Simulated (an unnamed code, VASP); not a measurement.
**CuO: VASP beside the unnamed code**

The input INCAR:

```
PREC = Accurate
ENCUT = 600
EDIFF = 1E-6
ISMEAR = 0
SIGMA = 0.0964
LREAL = False
LASPH = True
NELM = 200
ALGO = Normal
ISIF = 2
LWAVE = False
LCHARG = False
ISPIN = 2
MAGMOM = -1.32 0
LORBIT = 11
LMAXMIX = 4
GGA = PE
NBANDS = 20
GGA_COMPAT = False
```

The input KPOINTS:

```
Automatic mesh
0
Gamma
  10 10 10
```

Contents of POSCAR:

```
CuO
1.0
    0.0000000000      2.1075380600      2.1075380600
    2.1075380600      0.0000000000      2.1075380600
    2.1075380600      2.1075380600      0.0000000000
Cu O
1 1
Direct
    0.0000000000      0.0000000000      0.0000000000
    0.5000000000      0.5000000000      0.5000000000
```

Input for the unnamed code:

```yaml
crystal:
  lattice:
    - [0.0, 2.10753806, 2.10753806]
    - [2.10753806, 0.0, 2.10753806]
    - [2.10753806, 2.10753806, 0.0]
  atoms:
    - { symbol: Cu, position: [0.0, 0.0, 0.0], spin: -1.32 }
    - { symbol: O, position: [0.5, 0.5, 0.5] }
kpoints:
  mp_grid: { grid: [10, 10, 10], shift: [0, 0, 0] }
  band_path:
    path:
      - [0.0, 0.0, 0.0]
      - [0.5, 0.0, 0.5]
      - [0.625, 0.25, 0.625]
      - [0.375, 0.375, 0.75]
      - [0.0, 0.0, 0.0]
      - [0.5, 0.5, 0.5]
      - [0.5, 0.25, 0.75]
      - [0.5, 0.0, 0.5]
    npoints: 8
magnetization:
  spin_polarized: true
scf:
  occupations: { method: gaussian, width: 0.0964 }
  lower_state_search: "off"
  max_iter: 200
hamiltonian:
  pseudopotentials: { kind: paw }
  xc: pbe
basis:
  ecutwfc: 420
  fft_grid_basis: typed
output:
  forces: true
  stress: true
  eigenvalues: true
  bader: true
  populations: true
  elf: true
  write_potential: true
  volumetric_format: npy
  dos:
    e_range: [-12, 8]
    de: 0.05
    projected: { site_lists: { Cu: [Cu], O: [O] } }
checkpoint:
  read: saved_state
```

Alike in both runs: task single point; functional PBE; k mesh 10 × 10 × 10; occupations gaussian, width 0.0964 eV; collinear spin.

|  | VASP | unnamed code |
| --- | --- | --- |
| version | VASP 6.6.1 | unnamed code |
| potentials or method | VASP PAW PBE potentials, release 64 (Cu, O), cutoff 600 eV | PAW plane waves |
| valence electrons in the cell | 17 | 25 |

The unnamed code gave:

* pressure (GPa): 3.8
* net moment per atom (μB): 0.00

Task: Estimate VASP's values.

Result: Pressure (GPa): 4.0; net moment per atom (μB): 0.00.

VASP's potentials hold 17 valence electrons a cell and the unnamed code's 25, so a difference there can come from the potentials and not from the codes. The unnamed code's warnings: seeded moment not kept.
